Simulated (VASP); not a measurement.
Crystal: CaSi2S2.

```xyz
10
Lattice="3.8929 0.0000 0.0000 0.0000 3.8929 0.0000 0.0000 0.0000 12.8160" Properties=species:S:1:pos:R:3 pbc="T T T"
Ca    0.0000    0.0000    0.0000
Ca    1.9464    1.9464    6.4080
Si    0.0000    0.0000    8.1467
Si    1.9464    1.9464    1.7387
Si    0.0000    0.0000    4.6694
Si    1.9464    1.9464   11.0774
S     1.9464    0.0000    2.8393
S     0.0000    1.9464    9.9767
S     0.0000    1.9464    3.5687
S     1.9464    0.0000    9.2473
```

| Property | Result |
| --- | --- |
| Program | VASP 6.6.1 |
| Task | relaxation of cell and atoms |
| Functional | PBE |
| Potentials or basis | VASP PAW PBE potentials, release 64 (Ca_sv, Si, S) |
| Cutoff | 600 eV |
| k mesh | 4 × 4 × 2 |
| Occupations | gaussian, width 0.1 eV |
| Spin | no spin polarisation |

At the start: pressure 6.9 GPa; volume 19.42 Å³/atom.

Problem. How do energy, volume and symmetry change on relaxing?

Solution. Over 24 steps the energy falls by 406.2 meV/atom and the volume is 24.60 Å³/atom (+26.6 %); space group P4_2/nmc (No. 137, to 0.1 Å) before and after.

The path:
```csv
step,energy change (eV),largest force (eV/Å),pressure (GPa),volume (Å³)
1,0.0000,1.3319,6.93,194.22
2,-0.7969,1.2688,-1.17,218.81
3,-0.8106,1.2686,-2.02,222.60
4,-1.2162,1.0048,-1.54,221.14
5,-1.8182,1.1915,0.43,217.27
6,-1.9502,1.4969,1.61,215.37
7,-2.2719,1.4027,1.10,217.22
8,-3.2059,1.1874,0.24,222.59
9,-3.6509,1.7577,3.73,232.40
10,-3.8157,0.7605,0.46,227.02
11,-3.9734,0.1015,1.53,229.77
12,-3.9737,0.0834,1.38,229.50
13,-3.9991,0.1832,0.01,236.01
14,-3.9995,0.1549,0.15,235.27
15,-4.0058,0.1629,0.15,236.16
16,-4.0228,0.1757,0.09,238.86
17,-4.0424,0.2780,-0.11,244.30
18,-4.0469,0.2508,-0.10,244.76
19,-4.0566,0.1663,-0.11,246.15
20,-4.0570,0.0637,-0.17,248.93
21,-4.0601,0.0787,-0.14,247.54
22,-4.0609,0.0660,-0.08,247.05
23,-4.0615,0.0439,0.02,246.19
24,-4.0616,0.0377,0.05,245.95
```

Final structure:
```
CELL_PARAMETERS angstrom
4.50612 0.00000 0.00000
0.00000 4.50612 0.00000
0.00000 0.00000 12.11275
ATOMIC_POSITIONS crystal
Ca 0.00000 0.00000 0.00000
Ca 0.50000 0.50000 0.50000
Si 0.00000 0.00000 0.59964
Si 0.50000 0.50000 0.09964
Si 0.00000 0.00000 0.40036
Si 0.50000 0.50000 0.90036
S 0.50000 0.00000 0.14311
S 0.00000 0.50000 0.85689
S 0.00000 0.50000 0.35689
S 0.50000 0.00000 0.64311
```

Caveat: the k points lie up to 0.35 Å⁻¹ apart in the final cell, too coarse for converged energies and pressures of a metal; the volume moved by over 15 % at a fixed basis, so the end points are rough.

The PBE cell relaxation behind this (10 atoms in its input) took 25 min of wall time on one MPI rank of Intel Xeon Platinum 8259CL (Skylake/Cascade Lake). Launch command: `mpirun -np 1 vasp_std > vasp.out`. The host was shared, so the time is rough.
